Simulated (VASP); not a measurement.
Wanted: the native input for a VASP 6.6.1 run.

```
Task                   : single point
Functional             : LDA
Potentials or basis    : VASP PAW LDA potentials, release 64 (Mg, S)
Cutoff                 : 600 eV
k mesh                 : 6 × 6 × 6
Occupations            : gaussian, width 0.01 eV
Spin                   : no spin polarisation
Dipole correction      : no
Further INCAR settings : ALGO = Normal; EDIFF = 1e-06; NBANDS = 11
```

The structure of MgS lies in POSCAR:

```
MgS
1.0
   -0.0242659762      2.7810931390      2.7810931390
    2.7810931390     -0.0242659762      2.7810931390
    2.7810931390      2.7810931390     -0.0242659762
Mg S
1 1
Direct
   -0.0008703982     -0.0008703982     -0.0008703982
    0.2508703982      0.2508703982      0.2508703982
```

These files were run (other wordings do the same):

INCAR

```
SYSTEM = MgS
  ALGO = Normal
  EDIFF = 1E-6
  ENCUT = 600
  GGA = CA
  GGA_COMPAT = .FALSE.
  ISIF = 2
  ISMEAR = 0
  LASPH = .TRUE.
  LCHARG = .FALSE.
  LREAL = .FALSE.
  LWAVE = .FALSE.
  NBANDS = 11
  NELM = 120
  PREC = Accurate
  SIGMA = 0.01
```

KPOINTS

```
k-points
0
G
  6 6 6
  0 0 0
```

Potentials or basis: VASP PAW LDA potentials, release 64 (Mg, S).

Launch:

```sh
$ cat potpaw_LDA.64/Mg/POTCAR potpaw_LDA.64/S/POTCAR > POTCAR
$ mpirun -np 1 vasp_std > vasp.out
```

Results of the run:

| Item | Value |
| --- | --- |
| Pressure | -0.1 GPa |
| Band gap on the k mesh | 3.34 eV |

Run time: 6.5 s on 1 thread of Intel Xeon 8481C, with other jobs on the host, peak memory 0.16 GiB.
